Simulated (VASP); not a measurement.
Wanted: the native input for a VASP 6.6.1 run.

| Quantity | Value |
| --- | --- |
| Task | single point |
| Functional | PBE |
| Dispersion | D3(BJ) |
| Potentials or basis | VASP PAW PBE potentials, release 64 (Te, Pt) |
| Cutoff | 400 eV |
| k mesh | 9 × 9 × 1 |
| Occupations | gaussian, width 0.02 eV |
| Spin | no spin polarisation |
| Dipole correction | yes |
| Further INCAR settings | ALGO = Normal; EDIFF = 1e-06; NBANDS = 18; NELMDL = -8 |

The structure of Te2Pt lies in POSCAR:

```
Te2Pt
1.0
    3.9740000000      0.0000000000      0.0000000000
   -1.9870000000      3.4415849546      0.0000000000
    0.0000000000      0.0000000000     31.4383923286
Te Pt
2 1
Direct
    0.6666666667      0.3333333333      0.4575359966
    0.3333333333      0.6666666667      0.5424640034
    0.0000000000      0.0000000000      0.5000000000
```

The input as run:

INCAR

```
SYSTEM = Te2Pt
PREC = Accurate
ENCUT = 400
EDIFF = 1E-6
ISMEAR = 0
SIGMA = 0.02
LREAL = .FALSE.
LASPH = .TRUE.
NELM = 120
ALGO = Normal
ISIF = 2
LWAVE = .FALSE.
LCHARG = .TRUE.
LDIPOL = .TRUE.
IDIPOL = 3
DIPOL = 0.5 0.5 0.500
GGA = PE
IVDW = 12
LELF = .TRUE.
LVHAR = .TRUE.
LVACPOTAV = .TRUE.
NBANDS = 18
GGA_COMPAT = .FALSE.
NELMDL = -8
```

KPOINTS

```
Automatic mesh
0
G
  9 9 1
  0 0 0
```

Potentials or basis: VASP PAW PBE potentials, release 64 (Te, Pt).

Launch:

```bash
$ cat potpaw_PBE.64/Te/POTCAR potpaw_PBE.64/Pt/POTCAR > POTCAR
$ mpirun -np 1 vasp_std > vasp.out
```

Results of the run:

```
Largest force                          : 0.838 eV/Å
Band gap on the k mesh                 : 0.82 eV (least direct gap 1.00 eV)
Dispersion energy per atom             : -0.350 eV
Ionisation potential of the upper face : 4.79 eV
```

Caveat: spin-orbit coupling is left out, which moves the levels of the heavy elements.

Wall time 100 s on 1 thread of Intel Xeon 8481C, with other jobs on the host, peak memory 0.45 GiB.
